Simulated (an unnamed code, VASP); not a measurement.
# MnS in VASP and in the unnamed code

```
CELL_PARAMETERS angstrom
0.00000 2.62175 2.62175
2.62175 0.00000 2.62175
2.62175 2.62175 0.00000
ATOMIC_POSITIONS crystal
Mn 0.00000 0.00000 0.00000
S 0.50000 0.50000 0.50000
```

Alike in both runs: task single point; functional RPBE; k mesh 9 × 9 × 9; occupations fermi-dirac, width 0.05 eV; collinear spin.

|  | VASP | unnamed code |
| --- | --- | --- |
| version | VASP 6.6.1 | unnamed code |
| potentials or method | VASP PAW PBE potentials, release 64 (Mn_pv, S) | unnamed-code PAW |
| plane-wave cutoff (eV) | 520 | 420 |
| valence electrons in the cell | 19 | 21 |

VASP gave:

| Quantity | Value |
| --- | --- |
| gap on the k mesh at the Fermi level (eV) | none |
| pressure (GPa) | -0.6 |
| net moment per atom (μB) | 2.40 |
| size of the moment on the site where the two differ most (μB) | 0.11 |

Task: What did the unnamed code give for the same quantities?

Result: gap on the k mesh at the Fermi level (eV): none; pressure (GPa): -0.5; net moment per atom (μB): 2.40; size of the moment on the site where the two differ most (μB): 0.15.

VASP's potentials were made for PBE, not for RPBE. Site moments also hang on the region over which each program counts them. A gap of «none» marks a metal or a gap that the smearing closes. With one functional, cell and mesh, what is left measures potentials, basis and numerics. VASP's potentials hold 19 valence electrons a cell and the unnamed code's 21, so a difference there can come from the potentials and not from the codes.

Run times:

|  | VASP | unnamed code |
| --- | --- | --- |
| wall time | not given | 2.2 s |
| run on | 1 core | 2 threads |
| processor | virtual AMD Turin | Arm Neoverse V1 |
| launch command | `mpirun -np 1 vasp_std > vasp.out` | `dft run input.yaml --threads 2 --pin off --max-ram 5120MiB --backend cpu --events-out ev --progress --plain --runs-dir out` |

Each time is that of a single run on a host shared with other jobs, which can slow it. A time includes anything else that the run computed. The unnamed code was a development build. These times show the scale of the cost.
